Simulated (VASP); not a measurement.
# Te2Pt in VASP: single point with PBEsol

Aim: the single point of Te2Pt with PBEsol.

Program: VASP 6.6.1. These are calculated values, not measurements. Logs are shortened: lines on timing, memory, paths and dates and some standing lists are left out, and cuts for length are marked.

## Step 1: The cell of the first run

The cell holds a slab with vacuum, 12 atoms: a = 4.045 Å, b = 6.538 Å, c = 24.095 Å, α = 90.00°, β = 90.00°, γ = 108.02°.

## Step 2: Single point, PBEsol

INCAR reads:

```
  PREC = Accurate
  ENCUT = 400
  EDIFF = 1E-6
  ISMEAR = 0
  SIGMA = 0.1
  LREAL = False
  LASPH = True
  NELM = 120
  ALGO = Normal
  ISIF = 2
  LWAVE = False
  LCHARG = False
  LDIPOL = True
  IDIPOL = 3
  DIPOL = 0.5 0.5 0.500
  GGA = PS
  NBANDS = 56
  ISYM = 0
  GGA_COMPAT = False
  NELMDL = -8
```

KPOINTS reads:

```
regular mesh
0
Gamma
  9 6 1
```

POSCAR reads:

```
Te2Pt
1.0
    4.0445688933      0.0000000000      0.0000000000
   -2.0222844467      6.2178826160      0.0000000000
    0.0000000000      0.0000000000     24.0948778303
Te Pt
8 4
Direct
    0.9681765872      0.9372672261      0.3087854643
    0.6976375330      0.3965028963      0.3276621941
    0.3221450083      0.6452567624      0.4358394993
    0.0408216416      0.0823748145      0.4471572053
    0.6658358579      0.3309401349      0.5528427748
    0.3845124807      0.7680581903      0.5641604991
    0.0090200262      0.0168122522      0.6723377940
    0.7384809443      0.4760478819      0.6912145554
    0.3376119112      0.6761051292      0.3264422740
    0.6814794378      0.3637237588      0.4402646191
    0.0251780616      0.0495911991      0.5597353664
    0.3690456367      0.7372100073      0.6735577542
```

Potentials or basis: VASP PAW PBE potentials, release 64 (Te, Pt).

Run with:

```bash
cat potpaw_PBE.64/Te/POTCAR potpaw_PBE.64/Pt/POTCAR > POTCAR
mpirun -np 1 vasp_std > vasp.out
```

OUTCAR:

```text
PREC = Accurate
   ENCUT = 400
   EDIFF = 1E-6
   ISMEAR = 0
   LREAL = False
   LASPH = True
   NELM = 120
   ISIF = 2
   GGA = PS
   ISYM = 0
   NELMDL = -8

 ion  position               nearest neighbor table
   1  0.968  0.937  0.309-   9 2.63   9 2.63   2 3.39   4 3.45   2 3.53   2 3.53
   2  0.698  0.397  0.328-   9 2.67   9 2.67  10 2.72   1 3.39   1 3.53   1 3.53   3 3.64   3 3.64

   3  0.322  0.645  0.436-   9 2.64  10 2.68  10 2.68   6 3.18   4 3.40   4 3.40   4 3.51   2 3.64
                             2 3.64
   4  0.041  0.082  0.447-  10 2.68  10 2.68  11 2.72   3 3.40   3 3.40   1 3.45   3 3.51   5 3.60
                             5 3.60
   5  0.666  0.331  0.553-  11 2.68  11 2.68  10 2.72   6 3.40   6 3.40   8 3.45   6 3.51   4 3.60
                             4 3.60
   6  0.385  0.768  0.564-  12 2.64  11 2.68  11 2.68   3 3.18   5 3.40   5 3.40   5 3.51   7 3.64
                             7 3.64
   7  0.009  0.017  0.672-  12 2.67  12 2.67  11 2.72   8 3.39   8 3.53   8 3.53   6 3.64   6 3.64

   8  0.738  0.476  0.691-  12 2.63  12 2.63   7 3.39   5 3.45   7 3.53   7 3.53
   9  0.338  0.676  0.326-   1 2.63   1 2.63   3 2.64   2 2.67   2 2.67
  10  0.681  0.364  0.440-   3 2.68   3 2.68   4 2.68   4 2.68   5 2.72   2 2.72
  11  0.025  0.050  0.560-   6 2.68   6 2.68   5 2.68   5 2.68   4 2.72   7 2.72
  12  0.369  0.737  0.674-   8 2.63   8 2.63   6 2.64   7 2.67   7 2.67

IMPORTANT INFORMATION: All symmetrisations will be switched off!
NOSYMM: (Re-)initialisation of all symmetry stuff for point group C_1.

----------------------------------------------------------------------------------------

                                     Primitive cell

  volume of cell :     605.9538

  direct lattice vectors                    reciprocal lattice vectors
     4.044568893  0.000000000  0.000000000     0.247245139  0.080413226  0.000000000
    -2.022284447  6.217882616  0.000000000     0.000000000  0.160826452  0.000000000
     0.000000000  0.000000000 24.094877830     0.000000000  0.000000000  0.041502597

  length of vectors
     4.044568893  6.538478310 24.094877830     0.259993165  0.160826452  0.041502597

  position of ions in fractional coordinates (direct lattice)
     0.968176587  0.937267226  0.308785464
     0.697637533  0.396502896  0.327662194
     0.322145008  0.645256762  0.435839499
     0.040821642  0.082374814  0.447157205
     0.665835858  0.330940135  0.552842775
     0.384512481  0.768058190  0.564160499
     0.009020026  0.016812252  0.672337794
     0.738480944  0.476047882  0.691214555
     0.337611911  0.676105129  0.326442274
     0.681479438  0.363723759  0.440264619
     0.025178062  0.049591199  0.559735366
     0.369045637  0.737210007  0.673557754

  ion indices of the primitive-cell ions
   primitive index   ion index
                 1           1
                 2           2
                 3           3
                 4           4
                 5           5
                 6           6
                 7           7
                 8           8
                 9           9
                10          10
                11          11
                12          12

----------------------------------------------------------------------------------------

 KPOINTS: regular mesh

Automatic generation of k-mesh.
 Grid dimensions read from file:
 generate k-points for:    9    6    1

 Generating k-lattice:

  Cartesian coordinates                     Fractional coordinates (reciprocal lattice)
     0.027471682  0.008934803  0.000000000     0.111111111  0.000000000  0.000000000
     0.000000000  0.026804409  0.000000000     0.000000000  0.166666667  0.000000000
     0.000000000  0.000000000  0.041502597     0.000000000  0.000000000  1.000000000

  Length of vectors
     0.028888129  0.026804409  0.041502597

  Shift w.r.t. Gamma in fractional coordinates (k-lattice)
     0.000000000  0.000000000  0.000000000

 -----------------------------------------------------------------------------
|                                                                             |
|           W    W    AA    RRRRR   N    N  II  N    N   GGGG   !!!           |
|           W    W   A  A   R    R  NN   N  II  NN   N  G    G  !!!           |
|           W    W  A    A  R    R  N N  N  II  N N  N  G       !!!           |
|           W WW W  AAAAAA  RRRRR   N  N N  II  N  N N  G  GGG   !            |
|           WW  WW  A    A  R   R   N   NN  II  N   NN  G    G                |
|           W    W  A    A  R    R  N    N  II  N    N   GGGG   !!!           |
|                                                                             |
|     Your reciprocal lattice and k-lattice belong to different lattice       |
|     classes:                                                                |
|                                                                             |
|        The reciprocal lattice is base centered orthorhombic,                |
|        whereas your k-lattice is simple monoclinic.                         |
|                                                                             |
|     Results are often still useful ...                                      |
|                                                                             |
 -----------------------------------------------------------------------------

 WARNING: IBZKPT: internal override: KBLOWUP is changed to .FALSE.
      ... skipping the blow-up phase ...

 Subroutine IBZKPT returns following result:
 ===========================================

 Found     28 irreducible k-points:

 Following reciprocal coordinates:
            Coordinates               Weight
  0.000000  0.000000  0.000000      1.000000
  0.111111 -0.000000  0.000000      2.000000
  0.222222 -0.000000  0.000000      2.000000
  0.333333  0.000000  0.000000      2.000000
  0.444444 -0.000000  0.000000      2.000000
  0.000000  0.166667  0.000000      2.000000
[... 16 lines left out ...]
 -0.111111  0.333333  0.000000      2.000000
  0.000000  0.500000  0.000000      1.000000
 [... further k-points ...]
   k-points           NKPTS =     28   k-points in BZ     NKDIM =     28   number of bands    NBANDS=     56
   number of dos      NEDOS =    301   number of ions     NIONS =     12
   total plane-waves  NPLWV = 215040
   dimension x,y,z NGX =    28 NGY =   48 NGZ =  160
   dimension x,y,z NGXF=    56 NGYF=   96 NGZF=  320
   ions per type =               8   4
   NGX,Y,Z   is equivalent  to a cutoff of  11.51, 12.20, 11.04 a.u.
   NGXF,Y,Z  is equivalent  to a cutoff of  23.02, 24.41, 22.08 a.u.
 SYSTEM =  unknown system
   PREC   = accura    normal or accurate (medium, high low for compatibility)
   ISTART =      0    job   : 0-new  1-cont  2-samecut
   ICHARG =      2    charge: 1-file 2-atom 10-const
   ISPIN  =      1    spin polarized calculation?
   LNONCOLLINEAR =      F non collinear calculations
   LSORBIT =      F    spin-orbit coupling
   LASPH  =      T    aspherical Exc in radial PAW
   ENCUT  =  400.0 eV  29.40 Ry    5.42 a.u.   6.60 10.66 39.29*2*pi/ulx,y,z
   NELM   =    120;   NELMIN=  2; NELMDL= -8     # of ELM steps
   EDIFF  = 0.1E-05   stopping-criterion for ELM
   LREAL  =      F    real-space projection
   EDIFFG = 0.1E-04   stopping-criterion for IOM
   NSW    =      0    number of steps for IOM
   IBRION =     -1    ionic relax: 0-MD 1-quasi-New 2-CG
   NFREE  =      0    steps in history (QN), initial steepest desc. (CG)
   ISIF   =      2    stress and relaxation
   ISYM   =      0    0-nonsym 1-usesym 2-fastsym
   POTIM  = 0.5000    time-step for ionic-motion
   TEBEG  =    0.0;   TEEND  =   0.0 temperature during run
   PSTRESS=    0.0 pullay stress
   NELECT =      88.0000    total number of electrons
   NUPDOWN=      -1.0000    fix difference up-down
   EMIN   =  10.00;   EMAX   =-10.00  energy-range for DOS
   EFERMI =   0.00;   METHOD = LEGACY
   ISMEAR =     0;   SIGMA  =   0.10  broadening in eV -4-tet -1-fermi 0-gaus
   EFERMI_NEDOS =   21; number of points for ismear=-14 and -15
   IALGO  =     38    algorithm
   IMIX   =      4    mixing-type and parameters
     AMIX     =   0.40;   BMIX     =  1.00
     AMIX_MAG =   1.60;   BMIX_MAG =  1.00
  volume/ion in A,a.u.               =      50.50       340.76
  Fermi-wavevector in a.u.,A,eV,Ry     =   0.860510  1.626128 10.074806  0.740477
  Thomas-Fermi vector in A             =   1.978025
   LORBIT       =      0    0 simple, 1 ext, 2 COOP (PROOUT), +10 PAW based schemes
   GGA     = PS    functional components
   LHFCALC =     F    Hartree Fock is set to
   AEXX    =    0.0000 exact exchange contribution
   IVDW    =     0    specifies the selected vdW correction
   LEPSILON=     F    determine dielectric tensor
   LRPA    =     F    only Hartree local field effects (RPA)
 non-spin polarized calculation
 Gauss-broadening in eV      SIGMA  =   0.10
  energy-cutoff  :      400.00
  volume of cell :      605.95
 maximum number of plane-waves:     11057
   NGX = 13   NGY = 21   NGZ = 79

 dipolmoment           0.000000      0.000000      0.000012 electrons x Angstroem

 number of electron      88.0000002 magnetization

 dipolmoment           0.000000      0.000000     -0.000002 electrons x Angstroem

 Free energy of the ion-electron system (eV)
  ---------------------------------------------------
  ext. energy  EPLUGINS =         0.00000000
  ---------------------------------------------------
  free energy    TOTEN  =       -59.28403280 eV

  energy without entropy =      -59.25475108  energy(sigma->0) =      -59.26939194

 E-fermi :   1.3134     XC(G=0):  -5.7318

 val. band max:        1.2948257129   @ k =   0.3333   0.3333   0.0000
 cond. band min:       1.3150310358   @ k =   0.1111   0.5000   0.0000
 fundamental gap:      0.0202053229
 Fermi energy:         1.3133708584

 k-point     1 :       0.0000    0.0000    0.0000
  band No.  band energies     occupation
      1     -12.4556      2.00000
      2     -11.6694      2.00000
      3     -10.9465      2.00000
      4     -10.6294      2.00000
      5     -10.0875      2.00000
      6      -9.6188      2.00000
[... 48 lines left out ...]
     55       4.8992      0.00000
     56       5.2898      0.00000

 k-point     2 :       0.1111   -0.0000    0.0000
  band No.  band energies     occupation
      1     -12.3466      2.00000
      2     -11.5649      2.00000
      3     -10.8519      2.00000
      4     -10.5527      2.00000
      5     -10.1517      2.00000
      6      -9.6665      2.00000
[... 48 lines left out ...]
     55       5.3716      0.00000
     56       5.7755      0.00000

 k-point     3 :       0.2222   -0.0000    0.0000
  band No.  band energies     occupation
      1     -12.0339      2.00000
      2     -11.2684      2.00000
      3     -10.5930      2.00000
      4     -10.3722      2.00000
      5     -10.2772      2.00000
      6      -9.7961      2.00000
[... 1172 lines left out ...]
 k-point    23 :      -0.1111    0.3333    0.0000
  band No.  band energies     occupation
      1     -12.1060      2.00000
      2     -11.3752      2.00000
      3     -10.8074      2.00000
      4     -10.5959      2.00000
      5     -10.3610      2.00000
      6     -10.0034      2.00000
[... 48 lines left out ...]
     55       5.7802      0.00000
     56       5.8437      0.00000

 k-point    24 :       0.0000    0.5000    0.0000
  band No.  band energies     occupation
      1     -11.6736      2.00000
      2     -11.6642      2.00000
      3     -11.0220      2.00000
      4     -10.6025      2.00000
      5     -10.3505      2.00000
      6     -10.0729      2.00000
[... 48 lines left out ...]
     55       5.7753      0.00000
     56       6.0062      0.00000

 [... further k-points ...]

------------------------ aborting loop because EDIFF is reached ----------------------------------------

 vacuum level on the upper side and lower side of the slab       (xc-potential included)        -0.156        -0.156

  FORCE on cell =-STRESS in cart. coord.  units (eV):
  Direction    XX          YY          ZZ          XY          YZ          ZX
  --------------------------------------------------------------------------------------
  -------------------------------------------------------------------------------------
  Total       -3.8273475     -2.1076328     -0.1177225      0.0206435     -0.0748456     -0.0034027
  in kB      -10.1197315     -5.5727049     -0.3112653      0.0545827     -0.1978962     -0.0089969
  external PRESSURE =      -5.3345672 kB  Pullay stress =       0.0000000 kB

 VOLUME and BASIS-vectors are now :
 -----------------------------------------------------------------------------
  energy-cutoff  :      400.00
  volume of cell :      605.95
      direct lattice vectors                 reciprocal lattice vectors
     4.044568893  0.000000000  0.000000000     0.247245139  0.080413226  0.000000000
    -2.022284447  6.217882616  0.000000000     0.000000000  0.160826452  0.000000000
     0.000000000  0.000000000 24.094877830     0.000000000  0.000000000  0.041502597

 POSITION                                       TOTAL-FORCE (eV/Angst)
 -----------------------------------------------------------------------------------
      2.02044      5.82782      7.44015         0.000169     -0.001294     -0.003691
      2.01980      2.46541      7.89498         0.000682      0.009121      0.004956
     -0.00196      4.01213     10.50150         0.000355      0.003570      0.006607
     -0.00148      0.51220     10.77420         0.000421     -0.001769      0.006825
      2.02376      2.05775     13.32068        -0.000343      0.001746     -0.006797
      0.00196      4.77570     13.59338        -0.000454     -0.003551     -0.006578
      0.00248      0.10454     16.19990        -0.000743     -0.009085     -0.004989
      2.02413      2.96001     16.65473        -0.000135      0.001326      0.003671
     -0.00178      4.20394      7.86559        -0.000602      0.001829     -0.002443
      2.02074      2.26159     10.60812        -0.000259     -0.004433      0.008215
      0.00155      0.30835     13.48676         0.000269      0.004399     -0.008256
      0.00178      4.58389     16.22929         0.000639     -0.001858      0.002480
 -----------------------------------------------------------------------------------
    total drift:                                0.000492     -0.000371     -0.000128

  FREE ENERGIE OF THE ION-ELECTRON SYSTEM (eV)
  ---------------------------------------------------
  free  energy   TOTEN  =       -59.2840327982 eV

  energy  without entropy=      -59.2547510822  energy(sigma->0) =      -59.26939194

 vacuum level on the upper side and lower side of the slab         6.309         6.309
```

Wall time 13 min (1 thread of Intel Xeon 6975P-C (Granite Rapids), shared host); peak memory 0.81 GiB.

What came out:

```yaml
Free_energy: -59.2840 eV
Largest_force: 0.010 eV/Å
Band_gap_on_the_k_mesh: zero (band 44 reaches 2.02 eV, above the bottom of band 45 at 1.14 eV)
```

Forces in eV/Å, atoms in the order of the input:
```
Te   0.000 -0.001 -0.004
Te   0.001  0.009  0.005
Te   0.000  0.004  0.007
Te   0.000 -0.002  0.007
Te   0.000  0.002 -0.007
Te   0.000 -0.004 -0.007
Te  -0.001 -0.009 -0.005
Te   0.000  0.001  0.004
Pt  -0.001  0.002 -0.002
Pt   0.000 -0.004  0.008
Pt   0.000  0.004 -0.008
Pt   0.001 -0.002  0.002
```

Levels at points of the mesh, in eV from the Fermi level:
```csv
k point,band 41,band 42,band 43,band 44,band 45,band 46,band 47,band 48
"(0.00, 0.00, 0.00)",-0.25,0.23,0.54,0.70,0.78,0.93,1.08,1.20
"(0.00, 0.50, 0.00)",-1.09,-0.88,-0.73,-0.42,0.54,1.32,1.45,2.11
```

Caveat: the PAW data sets were made with another functional, which shifts forces and pressure a little; spin-orbit coupling is left out, which moves the levels of the heavy elements.
